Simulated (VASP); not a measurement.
The system is BaTe.

```
CELL_PARAMETERS angstrom
0.00000 3.41000 3.41000
3.41000 0.00000 3.41000
3.41000 3.41000 0.00000
ATOMIC_POSITIONS crystal
Ba 0.00000 0.00000 0.00000
Te 0.50000 0.50000 0.50000
```

Base run:

| Quantity | Value |
| --- | --- |
| Program | VASP 6.6.1 |
| Functional | PBE |
| Potentials or basis | VASP PAW PBE potentials, release 64 (Ba_sv, Te) |
| Cutoff | 520 eV |
| k mesh | 8 × 8 × 8 |
| Occupations | fermi-dirac, width 0.05 eV |
| Spin | no spin polarisation |

Its results: band gap on the k mesh 1.33 eV (least direct gap 1.71 eV); pressure 4.2 GPa.

Problem. The run is repeated on the same cell with these changes: k mesh from 8 × 8 × 8 to 5 × 5 × 5. What comes out?

Solution. Band gap on the k mesh 1.43 eV (least direct gap 1.81 eV); pressure 4.3 GPa.

Caveats: the cell stands under pressure; spin-orbit coupling is left out, which moves the levels of the heavy elements; an odd mesh through Γ misses points on the zone boundary, where band edges can lie (at least some runs).

Of two timed runs behind this (PBE single point; inputs of 2 atoms), the shorter took 6.7 s of wall time and the longer 15 s, on one MPI rank of AMD EPYC 9R45 (Zen 5). Launch command: `mpirun -np 1 vasp_std > vasp.out`. The hosts were shared with other jobs, which can slow a run.
